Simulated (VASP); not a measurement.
# CoO (P-6m2) in VASP: further runs

CoO is run at these levels: PBE; tasks: single point.

Program: VASP 6.6.1. These are calculated values, not measurements. Logs are shortened: lines on timing, memory, paths and dates and some standing lists are left out, and cuts for length are marked.

## 1. The cell of the first run

The structure is hexagonal, space group P-6m2 (No. 187). The conventional cell has a = 2.837 Å, b = 2.837 Å, c = 2.769 Å, α = 90.00°, β = 90.00°, γ = 120.00°. Co (site symmetry -6m2) has 6 O at 2.14 Å and 8 Co at 2.77 to 2.84 Å within 2.9 Å. O (site symmetry -6m2) has 6 Co at 2.14 Å and 8 O at 2.77 to 2.84 Å within 2.9 Å.

## 2. Single point, PBE, collinear spin, ferromagnetic start

Contents of INCAR:

```
SYSTEM = CoO
ALGO = Normal
EDIFF = 1E-6
ENCUT = 1340
GGA = PE
GGA_COMPAT = .FALSE.
ISIF = 2
ISMEAR = -1
ISPIN = 2
LASPH = .TRUE.
LCHARG = .FALSE.
LMAXMIX = 4
LORBIT = 11
LREAL = .FALSE.
LWAVE = .FALSE.
MAGMOM = 2 0
NBANDS = 22
NELM = 200
PREC = Accurate
SIGMA = 0.05
```

Contents of KPOINTS:

```
k-points
0
G
  11 11 10
  0 0 0
```

Contents of POSCAR:

```
CoO
1.0
    2.8371288589      0.0000000000      0.0000000000
   -1.4185644245      2.4570256617      0.0000000000
    0.0000000000      0.0000000000      2.7688971976
Co O
1 1
Direct
    0.0000000000      0.0000000000      0.0000000000
    0.6666666667      0.3333333333      0.5000000000
```

Potentials or basis: VASP PAW PBE potentials, release 64 (Co_sv, O_h).

Launch:

```sh
$ cat potpaw_PBE.64/Co_sv/POTCAR potpaw_PBE.64/O_h/POTCAR > POTCAR
$ mpirun -np 1 vasp_std > vasp.out
```

OUTCAR:

```text
SYSTEM = CoO
   EDIFF = 1E-6
   ENCUT = 1340
   GGA = PE
   ISIF = 2
   ISMEAR = -1
   ISPIN = 2
   LASPH = .TRUE.
   LORBIT = 11
   LREAL = .FALSE.
   NELM = 200
   PREC = Accurate

 ion  position               nearest neighbor table
   1  0.000  0.000  0.000-
   2  0.667  0.333  0.500-

  LATTYP: Found a hexagonal cell.
 ALAT       =     2.8371288589
 C/A-ratio  =     0.9759504539

  Lattice vectors:

 A1 = (   2.8371288589,   0.0000000000,   0.0000000000)
 A2 = (  -1.4185644245,   2.4570256617,   0.0000000000)
 A3 = (   0.0000000000,   0.0000000000,   2.7688971976)

Analysis of symmetry for initial positions (statically):
=====================================================================
 Subroutine PRICEL returns:
 Original cell was already a primitive cell.

 Routine SETGRP: Setting up the symmetry group for a
 hexagonal supercell.

 Subroutine GETGRP returns: Found 12 space group operations
 (whereof 12 operations were pure point group operations)
 out of a pool of 24 trial point group operations.

The static configuration has the point symmetry D_3h.

Analysis of symmetry for dynamics (positions and initial velocities):
=====================================================================
 Subroutine PRICEL returns:
 Original cell was already a primitive cell.

 Routine SETGRP: Setting up the symmetry group for a
 hexagonal supercell.

 Subroutine GETGRP returns: Found 12 space group operations
 (whereof 12 operations were pure point group operations)
 out of a pool of 24 trial point group operations.

The dynamic configuration has the point symmetry D_3h.

Analysis of structural, dynamic, and magnetic symmetry:
=====================================================================
 Subroutine PRICEL returns:
 Original cell was already a primitive cell.

 Routine SETGRP: Setting up the symmetry group for a
 hexagonal supercell.

 Subroutine GETGRP returns: Found 12 space group operations
 (whereof 12 operations were pure point group operations)
 out of a pool of 24 trial point group operations.

The overall configuration has the point symmetry D_3h.

 Subroutine INISYM returns: Found 12 space group operations
 (whereof 12 operations are pure point group operations),
 and found     1 'primitive' translations

----------------------------------------------------------------------------------------

                                     Primitive cell

  volume of cell :      19.3017

[... 104 lines left out ...]
   EFERMI_NEDOS =   21; number of points for ismear=-14 and -15
   IALGO  =     38    algorithm
   IMIX   =      4    mixing-type and parameters
     AMIX     =   0.40;   BMIX     =  1.00
     AMIX_MAG =   1.60;   BMIX_MAG =  1.00
  volume/ion in A,a.u.               =       9.65        65.13
  Fermi-wavevector in a.u.,A,eV,Ry     =   1.735610  3.279828 40.985422  3.012344
  Thomas-Fermi vector in A             =   2.809183
   LORBIT       =     11    0 simple, 1 ext, 2 COOP (PROOUT), +10 PAW based schemes
   GGA     = PE    functional components
   LHFCALC =     F    Hartree Fock is set to
   AEXX    =    0.0000 exact exchange contribution
   IVDW    =     0    specifies the selected vdW correction
   LEPSILON=     F    determine dielectric tensor
   LRPA    =     F    only Hartree local field effects (RPA)
 spin polarized calculation
  energy-cutoff  :     1340.00
  volume of cell :       19.30
 maximum number of plane-waves:      2188
 NGX is ok and might be reduce to    36

 number of electron      22.9999997 magnetization       2.9997057

 Free energy of the ion-electron system (eV)
  ---------------------------------------------------
  ext. energy  EPLUGINS =         0.00000000
  ---------------------------------------------------
  free energy    TOTEN  =       -13.02038851 eV

  energy without entropy =      -12.99255989  energy(sigma->0) =      -13.00647420

 E-fermi :   9.2928     XC(G=0): -12.7332

 val. band max:        9.2912159049   @ k =   0.3636   0.0000   0.1000
 cond. band min:       9.2928958113   @ k =   0.2727   0.1818   0.3000
 fundamental gap:      0.0016799064
 Fermi energy:         9.2927931807

 spin component 1

 k-point     1 :       0.0000    0.0000    0.0000
  band No.  band energies     occupation
      1     -87.9246      1.00000
      2     -51.3401      1.00000
      3     -51.0622      1.00000
      4     -51.0622      1.00000
      5     -11.0369      1.00000
      6       4.4625      1.00000
[... 589 lines left out ...]
     21      36.7552      0.00000
     22      38.3536      0.00000

 [... further k-points ...]

 spin component 2

 k-point     1 :       0.0000    0.0000    0.0000
  band No.  band energies     occupation
      1     -84.8453      1.00000
      2     -48.1664      1.00000
      3     -48.1415      1.00000
      4     -48.1415      1.00000
      5     -10.4051      1.00000
      6       5.7777      1.00000
[... 589 lines left out ...]
     21      37.1646      0.00000
     22      38.7998      0.00000

 [... further k-points ...]
[... 5 lines left out ...]
  --------------------------------------------------------------------------------------
  -------------------------------------------------------------------------------------
  Total       -0.4976092     -0.4976092     -0.9317785     -0.0000000      0.0000000      0.0000000
  in kB      -41.3050760    -41.3050759    -77.3441860     -0.0000001      0.0000000      0.0000000
  external PRESSURE =     -53.3181126 kB  Pullay stress =       0.0000000 kB

 VOLUME and BASIS-vectors are now :
 -----------------------------------------------------------------------------
  energy-cutoff  :     1340.00
  volume of cell :       19.30
      direct lattice vectors                 reciprocal lattice vectors
     2.837128859  0.000000000  0.000000000     0.352469010  0.203498077  0.000000000
    -1.418564424  2.457025662  0.000000000     0.000000000  0.406996156  0.000000000
     0.000000000  0.000000000  2.768897198     0.000000000  0.000000000  0.361154615

 POSITION                                       TOTAL-FORCE (eV/Angst)
 -----------------------------------------------------------------------------------
      0.00000      0.00000      0.00000        -0.000000      0.000000      0.000000
      1.41856      0.81901      1.38445         0.000000     -0.000000      0.000000
 -----------------------------------------------------------------------------------
    total drift:                               -0.000000      0.000000      0.000000

  FREE ENERGIE OF THE ION-ELECTRON SYSTEM (eV)
  ---------------------------------------------------
  free  energy   TOTEN  =       -13.0203885070 eV

  energy  without entropy=      -12.9925598945  energy(sigma->0) =      -13.00647420

 total charge

# of ion       s       p       d       tot
------------------------------------------
    1        2.146   6.069   6.646  14.862
    2        1.048   2.283   0.000   3.331
--------------------------------------------------
tot          3.194   8.353   6.646  18.193

 magnetization (x)

# of ion       s       p       d       tot
------------------------------------------
    1        0.006   0.007   2.519   2.532
    2        0.024   0.277   0.000   0.301
--------------------------------------------------
tot          0.030   0.283   2.519   2.833
```

OSZICAR:

```text
N       E                     dE             d eps       ncg     rms          rms(c)
DAV:   1     0.393886130858E+03    0.39389E+03   -0.20469E+04  9914   0.419E+03
DAV:   2     0.133667843323E+02   -0.38052E+03   -0.35818E+03 12740   0.933E+02
DAV:   3    -0.154667609081E+02   -0.28834E+02   -0.27771E+02 11916   0.205E+02
DAV:   4    -0.158868430286E+02   -0.42008E+00   -0.41939E+00 11328   0.222E+01
DAV:   5    -0.158969896277E+02   -0.10147E-01   -0.10146E-01 10466   0.364E+00    0.179E+01
DAV:   6    -0.149975416594E+02    0.89945E+00   -0.22058E+01 14994   0.958E+01    0.333E+01
DAV:   7    -0.131667950232E+02    0.18307E+01   -0.13737E+01 11714   0.709E+01    0.887E+00
DAV:   8    -0.130356507652E+02    0.13114E+00   -0.63175E-01 13454   0.114E+01    0.476E+00
DAV:   9    -0.130694556353E+02   -0.33805E-01   -0.24982E-01 15762   0.822E+00    0.344E+00
DAV:  10    -0.130196498661E+02    0.49806E-01   -0.10862E-01 13830   0.704E+00    0.840E-01
DAV:  11    -0.130208858895E+02   -0.12360E-02   -0.15433E-02 13356   0.166E+00    0.372E-01
DAV:  12    -0.130208542446E+02    0.31645E-04   -0.16880E-03 13076   0.661E-01    0.315E-01
DAV:  13    -0.130203888072E+02    0.46544E-03   -0.19227E-03 14040   0.775E-01    0.981E-02
DAV:  14    -0.130203896212E+02   -0.81399E-06   -0.18633E-04 11506   0.151E-01    0.390E-02
DAV:  15    -0.130203889592E+02    0.66206E-06   -0.38643E-05 14438   0.850E-02    0.173E-02
DAV:  16    -0.130203885070E+02    0.45217E-06   -0.58609E-06 11746   0.380E-02
   1 F= -.13020389E+02 E0= -.13006474E+02  d E =-.278286E-01  mag=     2.9998
```

Run time: 3.2 min. Hardware: 1 thread of Intel Xeon 6975P-C (Granite Rapids), shared host; peak memory 0.41 GiB.

What came out:

```
Free energy                                           : -13.0204 eV
Pressure                                              : -5.3 GPa
Band gap on the k mesh                                : zero (filled and empty bands overlap)
Net moment                                            : 3.00 μB per cell
Site moments                                          : Co +2.53; O +0.30 μB
Valence electrons inside the program's atomic spheres : Co 14.86; O 3.33
```

Stress tensor (GPa, compression positive):
```
-4.13  0.00  0.00
 0.00 -4.13  0.00
 0.00  0.00 -7.73
```

Caveat: the cell stands under tension; a cell with one magnetic atom can't hold antiferromagnetic order, which such compounds often take; semilocal functionals often make such compounds metallic where correlation or magnetic order opens a gap, which also shifts bond lengths. With open d or f shells a metallic result of PBE can be an artefact of self-interaction; +U or a hybrid may open a gap.

## 3. Single point, PBE, collinear spin, antiferromagnetic start

Contents of INCAR:

```
PREC = Accurate
ENCUT = 700
EDIFF = 1E-6
ISMEAR = 0
SIGMA = 0.05
LREAL = F
LASPH = T
NELM = 200
ALGO = Normal
ISIF = 2
LWAVE = F
LCHARG = T
ISPIN = 2
MAGMOM = 2 -2 0 0
LORBIT = 11
LMAXMIX = 4
GGA = PE
LELF = T
LVHAR = T
NBANDS = 35
GGA_COMPAT = F
```

Contents of KPOINTS:

```
Automatic mesh
0
Gamma
  7 4 7
```

Contents of POSCAR:

```
CoO
1.0
    1.4281496200      2.4736276900      0.0000000000
   -4.2844488400      2.4736276900      0.0000000000
    0.0000000000      0.0000000000      2.7876065300
Co O
2 2
Direct
    0.0000000000      0.0000000000      0.0000000000
    0.5000000000      0.5000000000      0.0000000000
    0.5000000000      0.8333333333      0.5000000000
    0.0000000000      0.3333333333      0.5000000000
```

Potentials or basis: VASP PAW PBE potentials, release 64 (Co_sv, O).

Launch:

```sh
$ cat potpaw_PBE.64/Co_sv/POTCAR potpaw_PBE.64/O/POTCAR > POTCAR
$ mpirun -np 1 vasp_std > vasp.out
```

Run time: 2.2 min. Hardware: 1 thread of Intel Xeon Platinum 8559C (Emerald Rapids), shared host; peak memory 0.29 GiB.

It converged, with:

| Quantity | Value |
| --- | --- |
| Free energy | -26.0581 eV |
| Pressure | -9.1 GPa |
| Largest force | 0.044 eV/Å |
| Band gap on the k mesh | zero (filled and empty bands overlap) |
| Net moment | 0.00 μB per cell |
| Site moments | Co +2.32, -2.32; O +0.13, -0.13 μB |
| Valence electrons inside the program's atomic spheres | Co 14.87; O 4.94 |

Forces in eV/Å, atoms in the order of the input:
```
Co  -0.038  0.022  0.000
Co  -0.038  0.022  0.000
O    0.038 -0.022  0.000
O    0.038 -0.022  0.000
```

Stress tensor (GPa, compression positive):
```
 -5.79  -0.93   0.00
 -0.93  -6.86   0.00
  0.00   0.00 -14.76
```

Levels at points of the mesh, in eV from the Fermi level:
Spin up:
```csv
k point,band 21,band 22,band 23,band 24,band 25,band 26
"(0.00, 0.00, 0.00)",-1.07,-1.04,0.32,0.44,0.58,0.81
"(0.00, 0.50, 0.00)",-1.20,-1.03,0.23,0.23,0.44,1.24
```
Spin down:
| k point | band 19 | band 20 | band 21 | band 22 | band 23 | band 24 | band 25 | band 26 | band 27 | band 28 |
| --- | --- | --- | --- | --- | --- | --- | --- | --- | --- | --- |
| (0.00, 0.00, 0.00) | -2.58 | -1.56 | -1.07 | -1.04 | 0.32 | 0.44 | 0.58 | 0.81 | 1.36 | 5.56 |
| (0.00, 0.50, 0.00) | -2.39 | -1.71 | -1.20 | -1.03 | 0.23 | 0.23 | 0.44 | 1.24 | 3.20 | 3.51 |

Caveat: the stress differs along the axes, from -15 to -6 GPa; semilocal functionals often make such compounds metallic where correlation or magnetic order opens a gap, which also shifts bond lengths. With open d or f shells a metallic result of PBE can be an artefact of self-interaction; +U or a hybrid may open a gap.

(Continued in part 2 of 2.)
